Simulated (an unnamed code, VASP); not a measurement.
# Two plane-wave programs on Mg3ZrN

```
CELL_PARAMETERS angstrom
5.37381 0.00000 0.00000
0.00000 5.37381 0.00000
0.00000 0.00000 3.19257
ATOMIC_POSITIONS crystal
Mg 0.00000 0.50000 0.00000
Mg 0.50000 0.00000 0.00000
Mg 0.50000 0.50000 0.00000
Zr 0.00000 0.00000 0.50000
N 0.50000 0.50000 0.50000
```

Alike in both runs: task relaxation of cell and atoms; functional PBE; k mesh 4 × 4 × 6; occupations gaussian, width 0.1 eV; no spin polarisation.

```csv
,VASP,unnamed code
version,VASP 6.6.1,unnamed code
potentials or method,"VASP PAW PBE potentials, release 64 (Mg, Zr_sv, N), cutoff 600 eV","scalar-relativistic, plane waves, PAW"
valence electrons in the cell,23,47
```

```tsv
	VASP	unnamed code	unnamed code less VASP
gap on the k mesh at the Fermi level, each at its own relaxed structure (eV)	none	none	-
relaxed volume (Å³/atom)	21.32	21.37	+0.045
relaxed cell length with the largest relative difference (Å)	5.363	5.369	+0.0062
```

A gap of «none» marks a metal or a gap that the smearing closes. VASP's potentials hold 23 valence electrons a cell and the unnamed code's 47, so a difference there can come from the potentials and not from the codes.

Noted on VASP's run: the volume moved by over 15 %.

Time and hardware:

- unnamed code: 34 s of wall time on 1 thread of an Arm Neoverse V1, started by `dft run input.yaml --threads 1 --pin off --max-ram 2560MiB --backend cpu --events-out ev --progress --plain --runs-dir out`.

Each time is that of a single run on a host shared with other jobs, which can slow it. The unnamed code's time covers its whole relaxation, of 8 steps. The unnamed code was a development build.
